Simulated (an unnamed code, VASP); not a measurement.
# Two plane-wave programs on In4PN3

Contents of INCAR:

```
SYSTEM = In4PN3
PREC = Accurate ; ENCUT = 520
EDIFF = 1E-6 ; ISMEAR = -1
SIGMA = 0.02 ; LREAL = .FALSE.
LASPH = .TRUE. ; NELM = 80
ALGO = Normal ; ISIF = 2
LWAVE = .FALSE. ; LCHARG = .TRUE.
GGA = PE ; LELF = .TRUE.
LVHAR = .TRUE. ; NBANDS = 46
```

The input KPOINTS:

```
Automatic mesh
0
G
  6 6 6
  0 0 0
```

File POSCAR:

```
In4PN3
1.0
   -2.5962385280      2.5962385280      5.0988607241
    2.5962385280     -2.5962385280      5.0988607241
    2.5962385280      2.5962385280     -5.0988607241
N In P
3 4 1
Direct
    0.2500000000      0.7500000000      0.5000000000
    0.5000000000      0.5000000000      0.0000000000
    0.7500000000      0.2500000000      0.5000000000
    0.8598010645      0.4104652162      0.0000000000
    0.1401989355      0.1401989355      0.5506641517
    0.4104652162      0.8598010645      0.0000000000
    0.5895347838      0.5895347838      0.4493358483
    0.0000000000      0.0000000000      0.0000000000
```

Input for the unnamed code:

```yaml
crystal:
  lattice:
    - [-2.596238528, 2.596238528, 5.0988607241]
    - [2.596238528, -2.596238528, 5.0988607241]
    - [2.596238528, 2.596238528, -5.0988607241]
  atoms:
    - { symbol: "N", position: [0.25, 0.75, 0.5] }
    - { symbol: In, position: [0.8598010645, 0.4104652162, 0.0] }
    - { symbol: "N", position: [0.5, 0.5, 0.0] }
    - { symbol: In, position: [0.1401989355, 0.1401989355, 0.5506641517] }
    - { symbol: "N", position: [0.75, 0.25, 0.5] }
    - { symbol: In, position: [0.4104652162, 0.8598010645, 0.0] }
    - { symbol: P, position: [0.0, 0.0, 0.0] }
    - { symbol: In, position: [0.5895347838, 0.5895347838, 0.4493358483] }
kpoints:
  mp_grid: { grid: [6, 6, 6] }
hamiltonian:
  xc: pbe
scf:
  occupations: { method: fermi_dirac, width: 0.02 }
  n_extra_bands: 6
output:
  forces: true
  stress: true
  eigenvalues: true
```

Alike in both runs: task single point; functional PBE; k mesh 6 × 6 × 6; occupations fermi-dirac, width 0.02 eV; no spin polarisation.

|  | VASP | unnamed code |
| --- | --- | --- |
| version | VASP 6.6.1 | unnamed code |
| potentials or method | VASP PAW PBE potentials, release 64 (N, In_d, P) | plane waves, PAW |
| plane-wave cutoff (eV) | 520 | 420 |
| valence electrons in the cell | 72 | 72 |

```tsv
	VASP	unnamed code	unnamed code less VASP
pressure (GPa)	7.2	7.1	-0.10
rms of the force components (eV/Å)	0.020	0.029	+0.0094
```

Cost of the runs:

|  | unnamed code | VASP |
| --- | --- | --- |
| wall time | 6.5 s | not given |
| run on | 2 threads | 1 core |
| processor | Arm Neoverse V2 | Intel Xeon 8259CL |
| launch command | `dft run input.yaml --threads 2 --pin off --max-ram 3686MiB --backend cpu --events-out ev --progress --plain --runs-dir out` | `mpirun -np 1 vasp_std > vasp.out` |

Each run was timed once on a host shared with other jobs, which can slow it. A run may also have computed things that aren't shown. The unnamed code was a development build. These times show the scale of the cost.
